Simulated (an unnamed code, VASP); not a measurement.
**Hf5F: VASP beside the unnamed code**

INCAR

```
PREC = Accurate ; ENCUT = 520
EDIFF = 1E-6 ; ISMEAR = 0
SIGMA = 0.1 ; LREAL = F
LASPH = T ; NELM = 60
ALGO = Normal ; ISIF = 2
LWAVE = F ; LCHARG = T
GGA = PE ; LELF = T
LVHAR = T ; NBANDS = 38
```

File KPOINTS:

```
regular mesh
0
Gamma
  4 4 4
```

File POSCAR:

```
Hf5F
1.0
    5.0540727900      0.0000000000      0.0000000000
    0.0000000000      5.0540727900      0.0000000000
    0.0000000000      0.0000000000      5.0540727900
Hf F
5 1
Direct
    0.3254794800      0.3254794800      0.3254794800
    0.6745205200      0.6745205200      0.3254794800
    0.6745205200      0.3254794800      0.6745205200
    0.3254794800      0.6745205200      0.6745205200
    0.0000000000      0.0000000000      0.0000000000
    0.5000000000      0.5000000000      0.5000000000
```

Input for the unnamed code:

```yaml
crystal:
  lattice:
    - [5.05407279, 0.0, 0.0]
    - [0.0, 5.05407279, 0.0]
    - [0.0, 0.0, 5.05407279]
  atoms:
    - { symbol: Hf, position: [0.32547948, 0.32547948, 0.32547948] }
    - { symbol: Hf, position: [0.67452052, 0.67452052, 0.32547948] }
    - { symbol: Hf, position: [0.67452052, 0.32547948, 0.67452052] }
    - { symbol: Hf, position: [0.32547948, 0.67452052, 0.67452052] }
    - { symbol: Hf, position: [0.0, 0.0, 0.0] }
    - { symbol: F, position: [0.5, 0.5, 0.5] }
basis:
  ecutwfc: 420
kpoints:
  mp_grid: { grid: [4, 4, 4] }
hamiltonian:
  xc: pbe
scf:
  occupations: { method: gaussian, width: 0.1 }
  lower_state_search: "off"
output:
  forces: true
  stress: true
  eigenvalues: true
```

Alike in both runs: task single point; functional PBE; k mesh 4 × 4 × 4; occupations gaussian, width 0.1 eV; no spin polarisation.

```csv
,VASP,unnamed code
version,VASP 6.6.1,unnamed code
potentials or method,"VASP PAW PBE potentials, release 64 (Hf_pv, F)","scalar-relativistic, plane waves, PAW"
plane-wave cutoff (eV),520,420
valence electrons in the cell,57,137
```

```tsv
	VASP	unnamed code	unnamed code less VASP
gap on the k mesh at the Fermi level (eV)	none	none	-
rms of the force components (eV/Å)	20.632	20.049	-0.5829
```

Atom by atom the forces differ by 0.583 eV/Å (rms over components). A gap of «none» marks a metal or a gap that the smearing closes. The functional is the same, so the differences come from potentials, cutoffs and numerics. VASP's potentials hold 57 valence electrons a cell and the unnamed code's 137, so a difference there can come from the potentials and not from the codes.

Spin-orbit coupling is off throughout.

Cost of the runs:

- unnamed code: 14 s of wall time on 1 thread of an Arm Neoverse V1, started by `dft run input.yaml --threads 1 --pin off --max-ram 2560MiB --backend cpu --events-out ev --progress --plain --runs-dir out`.

Each time is that of a single run on a host shared with other jobs, which can slow it. A run may also have computed things that aren't shown. The unnamed code was a development build. These times show the scale of the cost.
